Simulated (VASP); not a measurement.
Runs of VASP 6.6.1 on Cr. The structure is that of space group I4/mmm (No. 139), or close to it. The cells are those of the table. 

| cell | further INCAR settings | gap on the mesh (eV) | pressure (GPa) |
| --- | --- | --- | --- |
| a = 2.572 Å, angles 104.9, 111.8, 111.8°, 1 atom | ALGO = Fast; EDIFF = 1e-06; NBANDS = 12 | none | -31.0 |
| a = 2.561 Å, angles 105.5, 111.5, 111.5°, 1 atom | ALGO = Fast; EDIFF = 1e-06; NBANDS = 12 | none | (a) |
| a = 2.417 Å, angles 115.1, 106.8, 106.8°, 1 atom | ALGO = Fast; EDIFF = 1e-06; NBANDS = 12 | none | 11.3 |
| a = 2.437 Å, angles 113.6, 107.4, 107.4°, 1 atom | ALGO = Fast; EDIFF = 1e-07; NBANDS = 12 | none | 2.0 |
| a = 2.583 Å, angles 104.2, 112.1, 112.1°, 1 atom | ALGO = Fast; EDIFF = 1e-07; NBANDS = 12 | none | (b) |

Alike in all rows: task single point; level PBEsol; potentials or basis VASP PAW PBE potentials, release 64 (Cr_pv); no spin polarisation; k mesh 24 × 24 × 24; cutoff (eV) 520; smearing gaussian 0.15 eV.

Problem. Fill in the values left out.

Solution. (a) -29.7; (b) -32.3.

Caveats: the PAW data sets were made with another functional, which shifts forces and pressure a little; the run has no spin polarisation.

A gap of «none» marks levels without a gap at the run's occupations.

Time and hardware: 5 timed runs behind this (PBEsol single point) took 60 to 70 s of wall time each (median 65 s), on one MPI rank of Intel Xeon 6975P-C (Granite Rapids). Launch command: `mpirun -np 1 vasp_std > vasp.out`. The hosts were shared with other jobs, which can slow a run.
